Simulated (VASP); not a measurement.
# CdS (F-43m) in VASP: single point with LDA

Aim: the single point of CdS with LDA.

Program: VASP 6.6.1. These are calculated values, not measurements. Logs are shortened: lines on timing, memory, paths and dates and some standing lists are left out, and cuts for length are marked.

### 1 The cell of the first run

The structure is cubic, space group F-43m (No. 216). The conventional cell has a = 5.825 Å, b = 5.825 Å, c = 5.825 Å, α = 90.00°, β = 90.00°, γ = 90.00°. Cd (site symmetry -43m) has 4 S at 2.52 Å within 3.3 Å. Within 3.3 Å of S (site symmetry -43m) lie 4 Cd at 2.52 Å.

### 2 Single point, LDA

Input file INCAR:

```
SYSTEM = CdS
PREC     = Accurate       ! precision mode
ENCUT    = 500            ! plane-wave cutoff, eV
EDIFF    = 1E-6           ! SCF threshold, eV
ISMEAR   = 0              ! smearing method
SIGMA    = 0.1            ! smearing width, eV
LREAL    = .FALSE.        ! projectors in reciprocal space
LASPH    = .TRUE.         ! aspherical terms in the spheres
NELM     = 120            ! most SCF steps
ALGO     = Normal         ! electronic algorithm
ISIF     = 2              ! what is computed and relaxed
LWAVE    = .FALSE.        ! write WAVECAR
LCHARG   = .TRUE.         ! write CHGCAR
GGA      = CA             ! functional
LELF     = .TRUE.         ! ELF
LVHAR    = .TRUE.       
NBANDS   = 16             ! bands
GGA_COMPAT= .FALSE.
```

Input file KPOINTS:

```
regular mesh
0
G
  6 6 6
  0 0 0
```

Input file POSCAR:

```
CdS
1.0
    0.0000000000      2.9125000000      2.9125000000
    2.9125000000      0.0000000000      2.9125000000
    2.9125000000      2.9125000000      0.0000000000
Cd S
1 1
Direct
    0.0000000000      0.0000000000      0.0000000000
    0.2500000000      0.2500000000      0.2500000000
```

Potentials or basis: VASP PAW LDA potentials, release 64 (Cd, S).

Started as:

```sh
> cat potpaw_LDA.64/Cd/POTCAR potpaw_LDA.64/S/POTCAR > POTCAR
> mpirun -np 1 vasp_std > vasp.out
```

OUTCAR:

```text
SYSTEM = CdS
   PREC = Accurate
   ENCUT = 500
   EDIFF = 1E-6
   ISMEAR = 0
   LREAL = .FALSE.
   LASPH = .TRUE.
   NELM = 120
   ISIF = 2
   GGA = CA

 ion  position               nearest neighbor table
   1  0.000  0.000  0.000-   2 2.52   2 2.52   2 2.52   2 2.52
   2  0.250  0.250  0.250-   1 2.52   1 2.52   1 2.52   1 2.52

  LATTYP: Found a face centered cubic cell.
 ALAT       =     5.8250000000

  Lattice vectors:

 A1 = (   0.0000000000,   2.9125000000,   2.9125000000)
 A2 = (   2.9125000000,   0.0000000000,   2.9125000000)
 A3 = (   2.9125000000,   2.9125000000,   0.0000000000)

Analysis of symmetry for initial positions (statically):
=====================================================================
 Subroutine PRICEL returns:
 Original cell was already a primitive cell.

 Routine SETGRP: Setting up the symmetry group for a
 face centered cubic supercell.

 Subroutine GETGRP returns: Found 24 space group operations
 (whereof 24 operations were pure point group operations)
 out of a pool of 48 trial point group operations.

The static configuration has the point symmetry T_d .

Analysis of symmetry for dynamics (positions and initial velocities):
=====================================================================
 Subroutine PRICEL returns:
 Original cell was already a primitive cell.

 Routine SETGRP: Setting up the symmetry group for a
 face centered cubic supercell.

 Subroutine GETGRP returns: Found 24 space group operations
 (whereof 24 operations were pure point group operations)
 out of a pool of 48 trial point group operations.

The dynamic configuration has the point symmetry T_d .

 Subroutine INISYM returns: Found 24 space group operations
 (whereof 24 operations are pure point group operations),
 and found     1 'primitive' translations

----------------------------------------------------------------------------------------

                                     Primitive cell

  volume of cell :      49.4115

  direct lattice vectors                    reciprocal lattice vectors
     0.000000000  2.912500000  2.912500000    -0.171673820  0.171673820  0.171673820
     2.912500000  0.000000000  2.912500000     0.171673820 -0.171673820  0.171673820
     2.912500000  2.912500000  0.000000000     0.171673820  0.171673820 -0.171673820

  length of vectors
     4.118897000  4.118897000  4.118897000     0.297347778  0.297347778  0.297347778

  position of ions in fractional coordinates (direct lattice)
     0.000000000  0.000000000  0.000000000
     0.250000000  0.250000000  0.250000000

  ion indices of the primitive-cell ions
   primitive index   ion index
                 1           1
                 2           2

----------------------------------------------------------------------------------------

 KPOINTS: regular mesh

Automatic generation of k-mesh.
 Grid dimensions read from file:
 generate k-points for:    6    6    6

 Generating k-lattice:

  Cartesian coordinates                     Fractional coordinates (reciprocal lattice)
    -0.028612303  0.028612303  0.028612303     0.166666667  0.000000000  0.000000000
     0.028612303 -0.028612303  0.028612303     0.000000000  0.166666667  0.000000000
     0.028612303  0.028612303 -0.028612303     0.000000000  0.000000000  0.166666667

  Length of vectors
     0.049557963  0.049557963  0.049557963

  Shift w.r.t. Gamma in fractional coordinates (k-lattice)
     0.000000000  0.000000000  0.000000000

 Subroutine IBZKPT returns following result:
 ===========================================

 Found     16 irreducible k-points:

 Following reciprocal coordinates:
            Coordinates               Weight
  0.000000  0.000000  0.000000      1.000000
  0.166667  0.000000  0.000000      8.000000
  0.333333  0.000000  0.000000      8.000000
  0.500000  0.000000  0.000000      4.000000
  0.166667  0.166667  0.000000      6.000000
  0.333333  0.166667  0.000000     24.000000
[... 8 lines left out ...]
 -0.333333  0.333333  0.166667     24.000000
 -0.333333  0.500000  0.166667     12.000000
   k-points           NKPTS =     16   k-points in BZ     NKDIM =     16   number of bands    NBANDS=     16
   number of dos      NEDOS =    301   number of ions     NIONS =      2
   total plane-waves  NPLWV =  27000
   dimension x,y,z NGX =    30 NGY =   30 NGZ =   30
   dimension x,y,z NGXF=    60 NGYF=   60 NGZF=   60
   ions per type =               1   1
   NGX,Y,Z   is equivalent  to a cutoff of  12.11, 12.11, 12.11 a.u.
   NGXF,Y,Z  is equivalent  to a cutoff of  24.22, 24.22, 24.22 a.u.
 SYSTEM =  CdS
   PREC   = accura    normal or accurate (medium, high low for compatibility)
   ISTART =      0    job   : 0-new  1-cont  2-samecut
   ICHARG =      2    charge: 1-file 2-atom 10-const
   ISPIN  =      1    spin polarized calculation?
   LNONCOLLINEAR =      F non collinear calculations
   LSORBIT =      F    spin-orbit coupling
   LASPH  =      T    aspherical Exc in radial PAW
   ENCUT  =  500.0 eV  36.75 Ry    6.06 a.u.   7.51  7.51  7.51*2*pi/ulx,y,z
   NELM   =    120;   NELMIN=  2; NELMDL= -5     # of ELM steps
   EDIFF  = 0.1E-05   stopping-criterion for ELM
   LREAL  =      F    real-space projection
   EDIFFG = 0.1E-04   stopping-criterion for IOM
   NSW    =      0    number of steps for IOM
   IBRION =     -1    ionic relax: 0-MD 1-quasi-New 2-CG
   NFREE  =      0    steps in history (QN), initial steepest desc. (CG)
   ISIF   =      2    stress and relaxation
   ISYM   =      2    0-nonsym 1-usesym 2-fastsym
   POTIM  = 0.5000    time-step for ionic-motion
   TEBEG  =    0.0;   TEEND  =   0.0 temperature during run
   PSTRESS=    0.0 pullay stress
   NELECT =      18.0000    total number of electrons
   NUPDOWN=      -1.0000    fix difference up-down
   EMIN   =  10.00;   EMAX   =-10.00  energy-range for DOS
   EFERMI =   0.00;   METHOD = LEGACY
   ISMEAR =     0;   SIGMA  =   0.10  broadening in eV -4-tet -1-fermi 0-gaus
   EFERMI_NEDOS =   21; number of points for ismear=-14 and -15
   IALGO  =     38    algorithm
   IMIX   =      4    mixing-type and parameters
     AMIX     =   0.40;   BMIX     =  1.00
     AMIX_MAG =   1.60;   BMIX_MAG =  1.00
  volume/ion in A,a.u.               =      24.71       166.72
  Fermi-wavevector in a.u.,A,eV,Ry     =   1.169202  2.209472 18.599633  1.367034
  Thomas-Fermi vector in A             =   2.305679
   LORBIT       =      0    0 simple, 1 ext, 2 COOP (PROOUT), +10 PAW based schemes
   GGA     = CA    functional components
   LHFCALC =     F    Hartree Fock is set to
   AEXX    =    0.0000 exact exchange contribution
   IVDW    =     0    specifies the selected vdW correction
   LEPSILON=     F    determine dielectric tensor
   LRPA    =     F    only Hartree local field effects (RPA)
 non-spin polarized calculation
 Gauss-broadening in eV      SIGMA  =   0.10
  energy-cutoff  :      500.00
  volume of cell :       49.41
 maximum number of plane-waves:      1278
   NGX = 15   NGY = 15   NGZ = 15

 number of electron      18.0000004 magnetization

 Free energy of the ion-electron system (eV)
  ---------------------------------------------------
  ext. energy  EPLUGINS =         0.00000000
  ---------------------------------------------------
  free energy    TOTEN  =        -7.39722706 eV

  energy without entropy =       -7.39722706  energy(sigma->0) =       -7.39722706

 E-fermi :   1.6220     XC(G=0):  -9.6042

 val. band max:        1.1660056615   @ k =   0.0000   0.0000   0.0000
 cond. band min:       2.0651764861   @ k =   0.0000   0.0000   0.0000
 fundamental gap:      0.8991708246
 Fermi energy:         1.6219659474

 k-point     1 :       0.0000    0.0000    0.0000
  band No.  band energies     occupation
      1     -11.2156      2.00000
      2      -6.6299      2.00000
      3      -6.6299      2.00000
      4      -6.6299      2.00000
      5      -6.1399      2.00000
      6      -6.1399      2.00000
[... 8 lines left out ...]
     15      12.6134      0.00000
     16      12.6134      0.00000

 k-point     2 :       0.1667    0.0000    0.0000
  band No.  band energies     occupation
      1     -11.1042      2.00000
      2      -6.5914      2.00000
      3      -6.5914      2.00000
      4      -6.5327      2.00000
      5      -6.1409      2.00000
      6      -6.1409      2.00000
[... 8 lines left out ...]
     15      11.7563      0.00000
     16      12.6936      0.00000

 k-point     3 :       0.3333    0.0000    0.0000
  band No.  band energies     occupation
      1     -10.8799      2.00000
      2      -6.5289      2.00000
      3      -6.5289      2.00000
      4      -6.1583      2.00000
      5      -6.1232      2.00000
      6      -6.1232      2.00000
[... 8 lines left out ...]
     15      12.1701      0.00000
     16      12.1701      0.00000

 k-point     4 :       0.5000    0.0000    0.0000
  band No.  band energies     occupation
      1     -10.7685      2.00000
      2      -6.5077      2.00000
      3      -6.5077      2.00000
      4      -6.1015      2.00000
      5      -6.1015      2.00000
      6      -5.7511      2.00000
[... 8 lines left out ...]
     15      13.6552      0.00000
     16      13.6552      0.00000

 k-point     5 :       0.1667    0.1667    0.0000
  band No.  band energies     occupation
      1     -11.0675      2.00000
      2      -6.5546      2.00000
      3      -6.5520      2.00000
      4      -6.5520      2.00000
      5      -6.1662      2.00000
      6      -6.1175      2.00000
[... 8 lines left out ...]
     15      12.7925      0.00000
     16      14.3006      0.00000

 k-point     6 :       0.3333    0.1667    0.0000
  band No.  band energies     occupation
      1     -10.8820      2.00000
      2      -6.5126      2.00000
      3      -6.4772      2.00000
      4      -6.3233      2.00000
      5      -6.1187      2.00000
      6      -6.0973      2.00000
[... 8 lines left out ...]
     15      12.9799      0.00000
     16      13.9140      0.00000
[... 115 lines left out ...]
 k-point    13 :       0.5000    0.5000    0.0000
  band No.  band energies     occupation
      1     -10.6309      2.00000
      2      -6.4207      2.00000
      3      -6.2736      2.00000
      4      -6.2736      2.00000
      5      -6.0498      2.00000
      6      -5.6861      2.00000
[... 8 lines left out ...]
     15      13.5189      0.00000
     16      14.5952      0.00000

 k-point    14 :       0.5000    0.3333    0.1667
  band No.  band energies     occupation
      1     -10.7372      2.00000
      2      -6.4388      2.00000
      3      -6.4304      2.00000
      4      -6.2431      2.00000
      5      -6.0997      2.00000
      6      -5.8459      2.00000
[... 8 lines left out ...]
     15      14.0403      0.00000
     16      14.3262      0.00000

 k-point    15 :      -0.3333    0.3333    0.1667
  band No.  band energies     occupation
      1     -10.6667      2.00000
      2      -6.4360      2.00000
      3      -6.3901      2.00000
      4      -6.1847      2.00000
      5      -6.1218      2.00000
      6      -5.5665      2.00000
[... 8 lines left out ...]
     15      13.4765      0.00000
     16      14.4413      0.00000

 k-point    16 :      -0.3333    0.5000    0.1667
  band No.  band energies     occupation
      1     -10.6323      2.00000
      2      -6.4011      2.00000
      3      -6.3536      2.00000
      4      -6.2217      2.00000
      5      -6.0971      2.00000
      6      -5.5347      2.00000
[... 8 lines left out ...]
     15      14.3065      0.00000
     16      14.3329      0.00000

------------------------ aborting loop because EDIFF is reached ----------------------------------------

  FORCE on cell =-STRESS in cart. coord.  units (eV):
  Direction    XX          YY          ZZ          XY          YZ          ZX
  --------------------------------------------------------------------------------------
  -------------------------------------------------------------------------------------
  Total       -0.5394967     -0.5394967     -0.5394967     -0.0000000     -0.0000000      0.0000000
  in kB      -17.4932918    -17.4932918    -17.4932918     -0.0000000     -0.0000000      0.0000000
  external PRESSURE =     -17.4932918 kB  Pullay stress =       0.0000000 kB

 VOLUME and BASIS-vectors are now :
 -----------------------------------------------------------------------------
  energy-cutoff  :      500.00
  volume of cell :       49.41
      direct lattice vectors                 reciprocal lattice vectors
     0.000000000  2.912500000  2.912500000    -0.171673820  0.171673820  0.171673820
     2.912500000  0.000000000  2.912500000     0.171673820 -0.171673820  0.171673820
     2.912500000  2.912500000  0.000000000     0.171673820  0.171673820 -0.171673820

 POSITION                                       TOTAL-FORCE (eV/Angst)
 -----------------------------------------------------------------------------------
      0.00000      0.00000      0.00000        -0.000000     -0.000000     -0.000000
      1.45625      1.45625      1.45625         0.000000      0.000000      0.000000
 -----------------------------------------------------------------------------------
    total drift:                               -0.000000     -0.000000      0.000000

  FREE ENERGIE OF THE ION-ELECTRON SYSTEM (eV)
  ---------------------------------------------------
  free  energy   TOTEN  =        -7.3972270575 eV

  energy  without entropy=       -7.3972270575  energy(sigma->0) =       -7.39722706
```

It took 9.5 s on 1 thread of Intel Xeon (Emerald Rapids), shared host; peak memory 0.15 GiB.

Results:

```yaml
Free_energy: -7.3972 eV
Pressure: -1.7 GPa
Band_gap_on_the_k_mesh: 0.90 eV
```

Levels at points of the mesh, in eV from the valence-band top:
| k point | band 6 | band 7 | band 8 | band 9 | band 10 | band 11 | band 12 | band 13 |
| --- | --- | --- | --- | --- | --- | --- | --- | --- |
| (0.00, 0.00, 0.00) | -7.31 | 0.00 | 0.00 | 0.00 | 0.90 | 6.36 | 6.36 | 6.36 |
| (0.50, 0.00, 0.00) | -6.92 | -4.54 | -0.78 | -0.78 | 2.79 | 6.84 | 6.84 | 7.24 |
| (0.50, 0.50, 0.00) | -6.85 | -4.08 | -1.94 | -1.94 | 3.30 | 4.17 | 8.97 | 10.57 |
